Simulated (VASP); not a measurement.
# GaN (P6_3mc) in VASP: further runs

The runs below take GaN through single point, with PBEsol.

Everything below comes from runs of VASP 6.6.1. Logs are shortened: lines on timing, memory, paths and dates and some standing lists are left out, and cuts for length are marked.

### 1 The cell of the first run

The structure is hexagonal, space group P6_3mc (No. 186). The conventional cell has a = 3.214 Å, b = 3.214 Å, c = 5.160 Å, α = 90.00°, β = 90.00°, γ = 120.00°. Within 2.6 Å of Ga (site symmetry 3m) lie 4 N at 1.96 Å. Within 2.6 Å of N (site symmetry 3m) lie 4 Ga at 1.96 Å.

### 2 Single point, PBEsol, non-collinear spin, zero start, spin-orbit coupling (film at in-plane strain +0.01)

Contents of INCAR:

```
ALGO = Normal ; EDIFF = 1E-6
ENCUT = 520 ; GGA = PS
GGA_COMPAT = F ; ISIF = 2
ISMEAR = 0 ; LASPH = T
LCHARG = F ; LORBIT = 11
LORBMOM = T ; LREAL = F
LSORBIT = T ; LWAVE = F
MAGMOM = 0 0 0 0 0 0 0 0 0 0 0 0 ; NBANDS = 50
NELM = 150 ; PREC = Accurate
SIGMA = 0.01
```

Contents of KPOINTS:

```
k-points
0
Gamma
  8 8 4
```

Contents of POSCAR:

```
GaN
1.0
    3.2144003414      0.0000000000      0.0000000000
   -1.6072001707      2.7837523536      0.0000000000
    0.0000000000      0.0000000000      5.1598360706
Ga N
2 2
Direct
    0.3333333333      0.6666666667     -0.0020444721
    0.6666666667      0.3333333333      0.4979555279
    0.3333333333      0.6666666667      0.3770444721
    0.6666666667      0.3333333333      0.8770444721
```

Potentials or basis: VASP PAW PBE potentials, release 64 (Ga_d, N).

Launch:

```bash
$ cat potpaw_PBE.64/Ga_d/POTCAR potpaw_PBE.64/N/POTCAR > POTCAR
$ mpirun -np 1 vasp_ncl > vasp.out
```

OUTCAR:

```text
EDIFF = 1E-6
   ENCUT = 520
   GGA = PS
   ISIF = 2
   ISMEAR = 0
   LASPH = T
   LORBIT = 11
   LREAL = F
   LSORBIT = T
   NELM = 150
   PREC = Accurate

 ion  position               nearest neighbor table
   1  0.333  0.667  0.998-   3 1.96   4 1.96   4 1.96   4 1.96
   2  0.667  0.333  0.498-   4 1.96   3 1.96   3 1.96   3 1.96
   3  0.333  0.667  0.377-   1 1.96   2 1.96   2 1.96   2 1.96
   4  0.667  0.333  0.877-   2 1.96   1 1.96   1 1.96   1 1.96

  LATTYP: Found a hexagonal cell.
 ALAT       =     3.2144003414
 C/A-ratio  =     1.6052250879

  Lattice vectors:

 A1 = (   3.2144003414,   0.0000000000,   0.0000000000)
 A2 = (  -1.6072001707,   2.7837523536,   0.0000000000)
 A3 = (   0.0000000000,   0.0000000000,   5.1598360706)

Analysis of symmetry for initial positions (statically):
=====================================================================
 Subroutine PRICEL returns:
 Original cell was already a primitive cell.

 Routine SETGRP: Setting up the symmetry group for a
 hexagonal supercell.

 Subroutine GETGRP returns: Found 12 space group operations
 (whereof  6 operations were pure point group operations)
 out of a pool of 24 trial point group operations.

The static configuration has the point symmetry C_3v.
 The point group associated with its full space group is C_6v.

Analysis of symmetry for dynamics (positions and initial velocities):
=====================================================================
 Subroutine PRICEL returns:
 Original cell was already a primitive cell.

 Routine SETGRP: Setting up the symmetry group for a
 hexagonal supercell.

 Subroutine GETGRP returns: Found 12 space group operations
 (whereof  6 operations were pure point group operations)
 out of a pool of 24 trial point group operations.

The dynamic configuration has the point symmetry C_3v.
 The point group associated with its full space group is C_6v.

Analysis of structural, dynamic, and magnetic symmetry:
=====================================================================
 Subroutine PRICEL returns:
 Original cell was already a primitive cell.

 Routine SETGRP: Setting up the symmetry group for a
 hexagonal supercell.

 Subroutine GETGRP returns: Found 12 space group operations
 (whereof  6 operations were pure point group operations)
 out of a pool of 24 trial point group operations.

The overall configuration has the point symmetry C_3v.
 The point group associated with its full space group is C_6v.

 Subroutine INISYM returns: Found 12 space group operations
 (whereof  6 operations are pure point group operations),
 and found     1 'primitive' translations
[... 1413 lines left out ...]
    total drift:                               -0.000000      0.000000     -0.001522

  FREE ENERGIE OF THE ION-ELECTRON SYSTEM (eV)
  ---------------------------------------------------
  free  energy   TOTEN  =       -26.2663780452 eV

  energy  without entropy=      -26.2663780452  energy(sigma->0) =      -26.26637805

 orbital moment (x)

 # of ion     p       d       tot
 ----------------------------------------
  1        -0.000  -0.000  -0.000
  2         0.000   0.000   0.000
  3         0.000   0.000   0.000
  4         0.000   0.000   0.000
 ----------------------------------------
           -0.000   0.000   0.000

 orbital moment (y)

 # of ion     p       d       tot
 ----------------------------------------
  1        -0.000   0.000   0.000
  2         0.000   0.000   0.000
  3         0.000   0.000   0.000
  4         0.000   0.000   0.000
 ----------------------------------------
            0.000   0.000   0.000

 orbital moment (z)

 # of ion     p       d       tot
 ----------------------------------------
  1        -0.000   0.000  -0.000
  2        -0.000   0.000  -0.000
  3         0.000   0.000   0.000
  4        -0.000   0.000  -0.000
 ----------------------------------------
           -0.000   0.000  -0.000

 Spin-Orbit-Coupling matrix elements

 Ion:    1  E_soc:     -0.0107815
 l=   1
     0.0000000    -0.0009707    -0.0009733
    -0.0009707     0.0000000    -0.0009707
    -0.0009733    -0.0009707     0.0000000
 l=   2
     0.0000000    -0.0001636     0.0000000    -0.0001636    -0.0006658
    -0.0001636     0.0000000    -0.0004975    -0.0001611    -0.0001636
     0.0000000    -0.0004975     0.0000000    -0.0004975     0.0000000
    -0.0001636    -0.0001611    -0.0004975     0.0000000    -0.0001636
    -0.0006658    -0.0001636     0.0000000    -0.0001636     0.0000000
 l=   3
     0.0000000     0.0000000     0.0000000     0.0000000     0.0000000     0.0000000     0.0000000
     0.0000000     0.0000000     0.0000000     0.0000000     0.0000000     0.0000000     0.0000000
     0.0000000     0.0000000     0.0000000     0.0000000     0.0000000     0.0000000     0.0000000
     0.0000000     0.0000000     0.0000000     0.0000000     0.0000000     0.0000000     0.0000000
[... 49 lines left out ...]
 l=   2
     0.0000000     0.0000000     0.0000000     0.0000000     0.0000000
     0.0000000     0.0000000     0.0000000     0.0000000     0.0000000
     0.0000000     0.0000000     0.0000000     0.0000000     0.0000000
     0.0000000     0.0000000     0.0000000     0.0000000     0.0000000
     0.0000000     0.0000000     0.0000000     0.0000000     0.0000000
 l=   3
     0.0000000     0.0000000     0.0000000     0.0000000     0.0000000     0.0000000     0.0000000
     0.0000000     0.0000000     0.0000000     0.0000000     0.0000000     0.0000000     0.0000000
     0.0000000     0.0000000     0.0000000     0.0000000     0.0000000     0.0000000     0.0000000
     0.0000000     0.0000000     0.0000000     0.0000000     0.0000000     0.0000000     0.0000000
     0.0000000     0.0000000     0.0000000     0.0000000     0.0000000     0.0000000     0.0000000
     0.0000000     0.0000000     0.0000000     0.0000000     0.0000000     0.0000000     0.0000000
     0.0000000     0.0000000     0.0000000     0.0000000     0.0000000     0.0000000     0.0000000

 total charge

# of ion       s       p       d       tot
------------------------------------------
    1        0.787   0.889  10.174  11.851
    2        0.787   0.889  10.174  11.851
    3        1.217   2.499   0.000   3.716
    4        1.217   2.499   0.000   3.716
--------------------------------------------------
tot          4.009   6.777  20.348  31.134

 magnetization (x)

# of ion       s       p       d       tot
------------------------------------------
    1       -0.000   0.000  -0.000  -0.000
    2        0.000   0.000   0.000   0.000
    3        0.000   0.000   0.000   0.000
    4       -0.000   0.000   0.000  -0.000
--------------------------------------------------
tot          0.000   0.000   0.000   0.000

 magnetization (y)

# of ion       s       p       d       tot
------------------------------------------
    1        0.000   0.000   0.000   0.000
    2        0.000   0.000   0.000   0.000
    3        0.000   0.000   0.000   0.000
    4        0.000  -0.000   0.000  -0.000
--------------------------------------------------
tot          0.000  -0.000   0.000  -0.000

 magnetization (z)

# of ion       s       p       d       tot
------------------------------------------
    1       -0.000  -0.000   0.000  -0.000
    2       -0.000   0.000   0.000   0.000
    3       -0.000   0.000   0.000   0.000
    4       -0.000   0.000   0.000   0.000
--------------------------------------------------
tot         -0.000   0.000   0.000   0.000
```

OSZICAR:

```text
N       E                     dE             d eps       ncg     rms          rms(c)
DAV:   1     0.389508319175E+03    0.38951E+03   -0.15782E+04  4658   0.268E+03
DAV:   2     0.506733423971E+02   -0.33883E+03   -0.31458E+03  4024   0.667E+02
DAV:   3    -0.238411736171E+02   -0.74515E+02   -0.71825E+02  4694   0.210E+02
DAV:   4    -0.296460014774E+02   -0.58048E+01   -0.57253E+01  4952   0.614E+01
DAV:   5    -0.298545325870E+02   -0.20853E+00   -0.20815E+00  5016   0.119E+01    0.101E+01
DAV:   6    -0.262127028157E+02    0.36418E+01   -0.80635E+00  7058   0.499E+01    0.293E+00
DAV:   7    -0.263106830442E+02   -0.97980E-01   -0.16973E+00  4402   0.913E+00    0.261E+00
DAV:   8    -0.262911542248E+02    0.19529E-01   -0.22381E-01  5924   0.675E+00    0.949E-01
DAV:   9    -0.262654328770E+02    0.25721E-01   -0.87111E-02  6008   0.520E+00    0.240E-01
DAV:  10    -0.262663572785E+02   -0.92440E-03   -0.73767E-03  4766   0.828E-01    0.125E-01
DAV:  11    -0.262664083877E+02   -0.51109E-04   -0.59847E-04  5420   0.290E-01    0.446E-02
DAV:  12    -0.262663754162E+02    0.32972E-04   -0.17130E-04  6744   0.180E-01    0.873E-03
DAV:  13    -0.262663779540E+02   -0.25378E-05   -0.36408E-05  4630   0.621E-02    0.105E-02
DAV:  14    -0.262663780452E+02   -0.91190E-07   -0.28874E-06  4274   0.165E-02
   1 F= -.26266378E+02 E0= -.26266378E+02  d E =-.268947E-16  mag=     0.0000    -0.0000     0.0000
```

It took 2 min on 1 thread of Intel Xeon Platinum 8559C (Emerald Rapids), shared host; peak memory 0.32 GiB.

Results:

* Free energy: -26.2664 eV
* Pressure: -2.9 GPa
* Net moment: 0.00 μB per cell
* Valence electrons inside the program's atomic spheres: Ga 11.85; N 3.72

Moments on the atoms (μB; x, y, z):
```
Ga  0.00 0.00 0.00
Ga  0.00 0.00 0.00
N   0.00 0.00 0.00
N   0.00 0.00 0.00
```

Caveat: the cell differs from its parent crystal (film at in-plane strain +0.01); the PAW data sets were made with another functional, which shifts forces and pressure a little.

### 3 Single point, PBEsol, non-collinear spin, zero start, spin-orbit coupling (film at in-plane strain +0.02)

Contents of INCAR:

```
SYSTEM = GaN
PREC = Accurate
ENCUT = 520
EDIFF = 1E-7
ISMEAR = 0
SIGMA = 0.01
LREAL = .FALSE.
LASPH = .TRUE.
NELM = 150
ALGO = Normal
ISIF = 2
LWAVE = .FALSE.
LCHARG = .TRUE.
LNONCOLLINEAR = .TRUE.
MAGMOM = 0 0 0 0 0 0 0 0 0 0 0 0
LORBIT = 11
LSORBIT = .TRUE.
GGA_COMPAT = .FALSE.
LORBMOM = .TRUE.
GGA = PS
LVHAR = .TRUE.
NBANDS = 50
```

Contents of KPOINTS:

```
regular mesh
0
G
  8 8 4
  0 0 0
```

Contents of POSCAR:

```
GaN
1.0
    3.2462260874      0.0000000000      0.0000000000
   -1.6231130437      2.8113142581      0.0000000000
    0.0000000000      0.0000000000      5.1346449348
Ga N
2 2
Direct
    0.3333333333      0.6666666667     -0.0032181303
    0.6666666667      0.3333333333      0.4967818697
    0.3333333333      0.6666666667      0.3782181303
    0.6666666667      0.3333333333      0.8782181303
```

Potentials or basis: VASP PAW PBE potentials, release 64 (Ga_d, N).

Launch:

```bash
$ cat potpaw_PBE.64/Ga_d/POTCAR potpaw_PBE.64/N/POTCAR > POTCAR
$ mpirun -np 1 vasp_ncl > vasp.out
```

Run time: 2.1 min. Hardware: 1 thread of Intel Xeon Platinum 8559C (Emerald Rapids), shared host; peak memory 0.32 GiB.

Results (log left out):

```
Free energy                                           : -26.2312 eV
Pressure                                              : -5.4 GPa
Net moment                                            : 0.00 μB per cell
Valence electrons inside the program's atomic spheres : Ga 11.82; N 3.71
```

Forces in eV/Å, atoms in the order of the input:
```
Ga   0.000  0.000  0.003
Ga   0.000  0.000  0.003
N    0.000  0.000 -0.003
N    0.000  0.000 -0.003
```

Stress tensor (GPa, compression positive):
```
-8.11  0.00  0.00
 0.00 -8.11  0.00
 0.00  0.00 -0.10
```

Moments on the atoms (μB; x, y, z):
```
Ga  0.00 0.00 0.00
Ga  0.00 0.00 0.00
N   0.00 0.00 0.00
N   0.00 0.00 0.00
```

Caveat: the cell differs from its parent crystal (film at in-plane strain +0.02); the stress differs along the axes, from -8 to -0 GPa; the PAW data sets were made with another functional, which shifts forces and pressure a little.
